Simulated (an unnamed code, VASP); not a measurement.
**Two plane-wave programs on MgO**

```
CELL_PARAMETERS angstrom
1.54301 -4.06536 0.00000
1.54301 4.06536 0.00000
0.00000 0.00000 3.07290
ATOMIC_POSITIONS crystal
Mg 0.35440 0.64560 0.75000
Mg 0.64560 0.35440 0.25000
O 0.07760 0.92240 0.75000
O 0.92240 0.07760 0.25000
```

Alike in both runs: task relaxation of cell and atoms; functional PBE; k mesh 6 × 6 × 6; occupations gaussian, width 0.1 eV; no spin polarisation.

|  | VASP | unnamed code |
| --- | --- | --- |
| version | VASP 6.6.1 | unnamed code |
| potentials or method | VASP PAW PBE potentials, release 64 (Mg_sv, O_h) | scalar-relativistic, plane waves, PAW |
| plane-wave cutoff (eV) | 1340 | 420 |
| valence electrons in the cell | 32 | 32 |

```tsv
	VASP	unnamed code	unnamed code less VASP
gap on the k mesh at the Fermi level, each at its own relaxed structure (eV)	3.05	3.01	-0.044
relaxed volume (Å³/atom)	11.33	11.86	+0.531
relaxed length of the cell vector where the two differ most in proportion (Å)	5.550	5.818	+0.2679
```

Noted on VASP's run: the volume moved by over 15 %.

Cost of the runs:

|  | VASP | unnamed code |
| --- | --- | --- |
| wall time | not given | 67 s |
| run on | 1 core | 1 thread |
| processor | Intel Xeon Platinum 8488C (Sapphire Rapids) | Intel Xeon Platinum 8259CL (Skylake/Cascade Lake) |
| launch command | `mpirun -np 1 vasp_std > vasp.out` | `dft run input.yaml --threads 1 --pin off --max-ram 2560MiB --backend cpu --events-out ev --progress --plain --runs-dir out` |

Each time is that of a single run on a host shared with other jobs, which can slow it. The unnamed code's time covers its whole relaxation, of 17 steps. The unnamed code was a development build.
